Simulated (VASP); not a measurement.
Write the native input for VASP 6.6.1 that does the following.

```
Task                   : single point
Functional             : LDA
Potentials or basis    : VASP PAW LDA potentials, release 64 (Ta_pv, Si)
Cutoff                 : 520 eV
k mesh                 : 6 × 6 × 1
Occupations            : gaussian, width 0.1 eV
Spin                   : no spin polarisation
Dipole correction      : yes
Further INCAR settings : LREAL = Auto; ALGO = Normal; EDIFF = 1e-07; NBANDS = 60
```

The structure of TaSi2 lies in POSCAR:

```
TaSi2
1.0
    4.7839004600      0.0000000000      0.0000000000
   -2.3919502300      4.1429793300      0.0000000000
    0.0000000000      0.0000000000     28.7599999976
Ta Si
5 10
Direct
    0.5000000000      0.0000000000      0.3477051461
    0.0000000000      0.5000000000      0.4238525684
    0.5000000000      0.5000000000      0.4990604889
    0.5000000000      0.0000000000      0.5741246781
    0.0000000000      0.5000000000      0.6467235418
    0.8410300000      0.6820600000      0.3477051461
    0.1589700000      0.3179400000      0.3477051461
    0.6820600000      0.8410300000      0.4238525684
    0.3179400000      0.1589700000      0.4238525684
    0.1591285564      0.8380155932      0.4991315280
    0.8408714436      0.1619844068      0.4991315280
    0.8439777952      0.6863304516      0.5747277146
    0.1560222048      0.3136695484      0.5747277146
    0.6521935232      0.8233661932      0.6525892190
    0.3478064768      0.1766338068      0.6525892190
```

One way to write it, as run:

INCAR

```
SYSTEM = TaSi2
PREC = Accurate
ENCUT = 520
EDIFF = 1E-7
ISMEAR = 0
SIGMA = 0.1
LREAL = Auto
LASPH = .TRUE.
NELM = 80
ALGO = Normal
ISIF = 2
LWAVE = .FALSE.
LCHARG = .FALSE.
LDIPOL = .TRUE.
IDIPOL = 3
DIPOL = 0.5 0.5 0.499
NBANDS = 60
```

KPOINTS

```
Automatic mesh
0
G
  6 6 1
  0 0 0
```

Potentials or basis: VASP PAW LDA potentials, release 64 (Ta_pv, Si).

Command:

```sh
$ cat potpaw_LDA.64/Ta_pv/POTCAR potpaw_LDA.64/Si/POTCAR > POTCAR
$ mpirun -np 1 vasp_std > vasp.out
```

It gave:

* Largest force: 1.503 eV/Å
* Band gap on the k mesh: zero (an odd number of electrons rules out a gap without spin polarisation)

Caveat: spin-orbit coupling is left out, which moves the levels of the heavy elements; an odd number of electrons without spin polarisation forces a metal; a magnetic or distorted state may lie lower.

It took 61 min on 1 thread of Intel Xeon 8259CL, on a shared host, peak memory 0.69 GiB.
